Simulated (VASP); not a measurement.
# ZnS (F-43m) in VASP: a series of runs, part 3 of 3

VASP 6.6.1. Earlier steps stand in the parts before.

## (4) Single point, PBE (21.38 Å³/atom)

This run uses another cell than the first one, of 21.38 Å³/atom.

INCAR reads:

```
SYSTEM = ZnS
  PREC = Accurate
  ENCUT = 500
  EDIFF = 1E-6
  ISMEAR = 0
  SIGMA = 0.02
  LREAL = .FALSE.
  LASPH = .TRUE.
  NELM = 120
  ALGO = Normal
  ISIF = 2
  LWAVE = .FALSE.
  LCHARG = .FALSE.
  GGA = PE
  NBANDS = 16
  GGA_COMPAT = .FALSE.
```

KPOINTS reads:

```
Automatic mesh
0
G
  8 8 8
  0 0 0
```

POSCAR reads:

```
ZnS
1.0
    0.0000000000      2.7752716315      2.7752716315
    2.7752716315      0.0000000000      2.7752716315
    2.7752716315      2.7752716315      0.0000000000
Zn S
1 1
Direct
    0.2500000000      0.2500000000      0.2500000000
    0.0000000000      0.0000000000      0.0000000000
```

Potentials or basis: VASP PAW PBE potentials, release 64 (Zn, S).

Command:

```console
> cat potpaw_PBE.64/Zn/POTCAR potpaw_PBE.64/S/POTCAR > POTCAR
> mpirun -np 1 vasp_std > vasp.out
```

OUTCAR:

```text
SYSTEM = ZnS
   PREC = Accurate
   ENCUT = 500
   EDIFF = 1E-6
   ISMEAR = 0
   LREAL = .FALSE.
   LASPH = .TRUE.
   NELM = 120
   ISIF = 2
   GGA = PE

 ion  position               nearest neighbor table
   1  0.250  0.250  0.250-   2 2.40   2 2.40   2 2.40   2 2.40
   2  0.000  0.000  0.000-   1 2.40   1 2.40   1 2.40   1 2.40

  LATTYP: Found a face centered cubic cell.
 ALAT       =     5.5505432630

  Lattice vectors:

 A1 = (   0.0000000000,   2.7752716315,   2.7752716315)
 A2 = (   2.7752716315,   0.0000000000,   2.7752716315)
 A3 = (   2.7752716315,   2.7752716315,   0.0000000000)

Analysis of symmetry for initial positions (statically):
=====================================================================
 Subroutine PRICEL returns:
 Original cell was already a primitive cell.

 Routine SETGRP: Setting up the symmetry group for a
 face centered cubic supercell.

 Subroutine GETGRP returns: Found 24 space group operations
 (whereof 24 operations were pure point group operations)
 out of a pool of 48 trial point group operations.

The static configuration has the point symmetry T_d .

Analysis of symmetry for dynamics (positions and initial velocities):
=====================================================================
 Subroutine PRICEL returns:
 Original cell was already a primitive cell.

 Routine SETGRP: Setting up the symmetry group for a
 face centered cubic supercell.

 Subroutine GETGRP returns: Found 24 space group operations
 (whereof 24 operations were pure point group operations)
 out of a pool of 48 trial point group operations.

The dynamic configuration has the point symmetry T_d .

 Subroutine INISYM returns: Found 24 space group operations
 (whereof 24 operations are pure point group operations),
 and found     1 'primitive' translations

----------------------------------------------------------------------------------------

                                     Primitive cell

  volume of cell :      42.7510

  direct lattice vectors                    reciprocal lattice vectors
     0.000000000  2.775271631  2.775271631    -0.180162545  0.180162545  0.180162545
     2.775271631  0.000000000  2.775271631     0.180162545 -0.180162545  0.180162545
     2.775271631  2.775271631  0.000000000     0.180162545  0.180162545 -0.180162545

  length of vectors
     3.924826781  3.924826781  3.924826781     0.312050681  0.312050681  0.312050681

  position of ions in fractional coordinates (direct lattice)
     0.250000000  0.250000000  0.250000000
     0.000000000  0.000000000  0.000000000

  ion indices of the primitive-cell ions
   primitive index   ion index
                 1           1
                 2           2

----------------------------------------------------------------------------------------

 KPOINTS: Automatic mesh

Automatic generation of k-mesh.
 Grid dimensions read from file:
 generate k-points for:    8    8    8

 Generating k-lattice:

  Cartesian coordinates                     Fractional coordinates (reciprocal lattice)
    -0.022520318  0.022520318  0.022520318     0.125000000  0.000000000  0.000000000
     0.022520318 -0.022520318  0.022520318     0.000000000  0.125000000  0.000000000
     0.022520318  0.022520318 -0.022520318     0.000000000  0.000000000  0.125000000

  Length of vectors
     0.039006335  0.039006335  0.039006335

  Shift w.r.t. Gamma in fractional coordinates (k-lattice)
     0.000000000  0.000000000  0.000000000

 Subroutine IBZKPT returns following result:
 ===========================================

 Found     29 irreducible k-points:

 Following reciprocal coordinates:
            Coordinates               Weight
  0.000000  0.000000  0.000000      1.000000
  0.125000  0.000000  0.000000      8.000000
  0.250000  0.000000  0.000000      8.000000
  0.375000  0.000000  0.000000      8.000000
  0.500000  0.000000  0.000000      4.000000
  0.125000  0.125000  0.000000      6.000000
[... 16 lines left out ...]
  0.500000  0.250000  0.125000     48.000000
 -0.375000  0.250000  0.125000     24.000000
 [... further k-points ...]
   k-points           NKPTS =     29   k-points in BZ     NKDIM =     29   number of bands    NBANDS=     16
   number of dos      NEDOS =    301   number of ions     NIONS =      2
   total plane-waves  NPLWV =  27000
   dimension x,y,z NGX =    30 NGY =   30 NGZ =   30
   dimension x,y,z NGXF=    60 NGYF=   60 NGZF=   60
   ions per type =               1   1
   NGX,Y,Z   is equivalent  to a cutoff of  12.71, 12.71, 12.71 a.u.
   NGXF,Y,Z  is equivalent  to a cutoff of  25.41, 25.41, 25.41 a.u.
 SYSTEM =  ZnS
   PREC   = accura    normal or accurate (medium, high low for compatibility)
   ISTART =      0    job   : 0-new  1-cont  2-samecut
   ICHARG =      2    charge: 1-file 2-atom 10-const
   ISPIN  =      1    spin polarized calculation?
   LNONCOLLINEAR =      F non collinear calculations
   LSORBIT =      F    spin-orbit coupling
   LASPH  =      T    aspherical Exc in radial PAW
   ENCUT  =  500.0 eV  36.75 Ry    6.06 a.u.   7.16  7.16  7.16*2*pi/ulx,y,z
   NELM   =    120;   NELMIN=  2; NELMDL= -5     # of ELM steps
   EDIFF  = 0.1E-05   stopping-criterion for ELM
   LREAL  =      F    real-space projection
   EDIFFG = 0.1E-04   stopping-criterion for IOM
   NSW    =      0    number of steps for IOM
   IBRION =     -1    ionic relax: 0-MD 1-quasi-New 2-CG
   NFREE  =      0    steps in history (QN), initial steepest desc. (CG)
   ISIF   =      2    stress and relaxation
   ISYM   =      2    0-nonsym 1-usesym 2-fastsym
   POTIM  = 0.5000    time-step for ionic-motion
   TEBEG  =    0.0;   TEEND  =   0.0 temperature during run
   PSTRESS=    0.0 pullay stress
   NELECT =      18.0000    total number of electrons
   NUPDOWN=      -1.0000    fix difference up-down
   EMIN   =  10.00;   EMAX   =-10.00  energy-range for DOS
   EFERMI =   0.00;   METHOD = LEGACY
   ISMEAR =     0;   SIGMA  =   0.02  broadening in eV -4-tet -1-fermi 0-gaus
   EFERMI_NEDOS =   21; number of points for ismear=-14 and -15
   IALGO  =     38    algorithm
   IMIX   =      4    mixing-type and parameters
     AMIX     =   0.40;   BMIX     =  1.00
     AMIX_MAG =   1.60;   BMIX_MAG =  1.00
  volume/ion in A,a.u.               =      21.38       144.25
  Fermi-wavevector in a.u.,A,eV,Ry     =   1.227016  2.318724 20.484495  1.505568
  Thomas-Fermi vector in A             =   2.361995
   LORBIT       =      0    0 simple, 1 ext, 2 COOP (PROOUT), +10 PAW based schemes
   GGA     = PE    functional components
   LHFCALC =     F    Hartree Fock is set to
   AEXX    =    0.0000 exact exchange contribution
   IVDW    =     0    specifies the selected vdW correction
   LEPSILON=     F    determine dielectric tensor
   LRPA    =     F    only Hartree local field effects (RPA)
 non-spin polarized calculation
 Gauss-broadening in eV      SIGMA  =   0.02
  energy-cutoff  :      500.00
  volume of cell :       42.75
 maximum number of plane-waves:      1106
 NGX is ok and might be reduce to    30

 number of electron      17.9999986 magnetization

 Free energy of the ion-electron system (eV)
  ---------------------------------------------------
  ext. energy  EPLUGINS =         0.00000000
  ---------------------------------------------------
  free energy    TOTEN  =        -6.82613054 eV

  energy without entropy =       -6.82613054  energy(sigma->0) =       -6.82613054

 E-fermi :   1.4779     XC(G=0):  -9.2574

 val. band max:        1.3940758747   @ k =   0.0000   0.0000   0.0000
 cond. band min:       3.1640736221   @ k =   0.0000   0.0000   0.0000
 fundamental gap:      1.7699977475
 Fermi energy:         1.4778979640

 k-point     1 :       0.0000    0.0000    0.0000
  band No.  band energies     occupation
      1     -11.2203      2.00000
      2      -4.6619      2.00000
      3      -4.6619      2.00000
      4      -4.6619      2.00000
      5      -4.2540      2.00000
      6      -4.2540      2.00000
[... 8 lines left out ...]
     15      13.0560      0.00000
     16      13.0560      0.00000
[... 419 lines left out ...]
 k-point    24 :      -0.3750    0.2500    0.1250
  band No.  band energies     occupation
      1     -10.3041      2.00000
      2      -4.5472      2.00000
      3      -4.5057      2.00000
      4      -4.2882      2.00000
      5      -4.2422      2.00000
      6      -4.0244      2.00000
[... 8 lines left out ...]
     15      14.5460      0.00000
     16      15.2900      0.00000

 [... further k-points ...]

------------------------ aborting loop because EDIFF is reached ----------------------------------------

  FORCE on cell =-STRESS in cart. coord.  units (eV):
  Direction    XX          YY          ZZ          XY          YZ          ZX
  --------------------------------------------------------------------------------------
  -------------------------------------------------------------------------------------
  Total       -0.9248891     -0.9248891     -0.9248891      0.0000000      0.0000000      0.0000000
  in kB      -34.6620106    -34.6620106    -34.6620106      0.0000000      0.0000000      0.0000000
  external PRESSURE =     -34.6620106 kB  Pullay stress =       0.0000000 kB

 VOLUME and BASIS-vectors are now :
 -----------------------------------------------------------------------------
  energy-cutoff  :      500.00
  volume of cell :       42.75
      direct lattice vectors                 reciprocal lattice vectors
     0.000000000  2.775271631  2.775271631    -0.180162545  0.180162545  0.180162545
     2.775271631  0.000000000  2.775271631     0.180162545 -0.180162545  0.180162545
     2.775271631  2.775271631  0.000000000     0.180162545  0.180162545 -0.180162545

 POSITION                                       TOTAL-FORCE (eV/Angst)
 -----------------------------------------------------------------------------------
      1.38764      1.38764      1.38764         0.000000      0.000000      0.000000
      0.00000      0.00000      0.00000        -0.000000     -0.000000     -0.000000
 -----------------------------------------------------------------------------------
    total drift:                                0.000000      0.000000     -0.000000

  FREE ENERGIE OF THE ION-ELECTRON SYSTEM (eV)
  ---------------------------------------------------
  free  energy   TOTEN  =        -6.8261305431 eV

  energy  without entropy=       -6.8261305431  energy(sigma->0) =       -6.82613054
```

stdout:

```text
POSCAR found type information on POSCAR ZnS
 POSCAR found :  2 types and       2 ions
 scaLAPACK will be used
 LDA part: xc-table for (Slater+PW92), standard interpolation
 POSCAR, INCAR and KPOINTS ok, starting setup
 FFT: planning ... GRIDC
 FFT: planning ... GRID_SOFT
 FFT: planning ... GRID
 WAVECAR not read
 entering main loop
```

It took 13 s on 1 thread of Intel Xeon 8481C, shared host; peak memory 0.17 GiB.

Results:

```yaml
Free_energy: -6.8261 eV
Pressure: -3.5 GPa
Band_gap_on_the_k_mesh: 1.77 eV
```

Caveat: the cell stands under tension. As with any semilocal functional, this PBE gap is likely too small.

## (5) Overview

```tsv
cell	gap on the mesh (eV)	pressure (GPa)
a = 3.730 Å, angles 60.0°, 2 atoms	2.44	8.2
a = 3.962 Å, angles 60.0°, 2 atoms	1.65	-4.9
a = 3.925 Å, angles 60.0°, 2 atoms	1.77	-3.5
```

Alike in all rows: task single point; level PBE; potentials or basis VASP PAW PBE potentials, release 64 (Zn, S); no spin polarisation; k mesh 8 × 8 × 8; cutoff (eV) 500; smearing gaussian 0.02 eV.

Caveats: the cell stands under tension (at least some runs); the cell stands under pressure (at least some runs).

Total energies depend on the potentials used, so only differences within one code and one set of settings carry meaning.
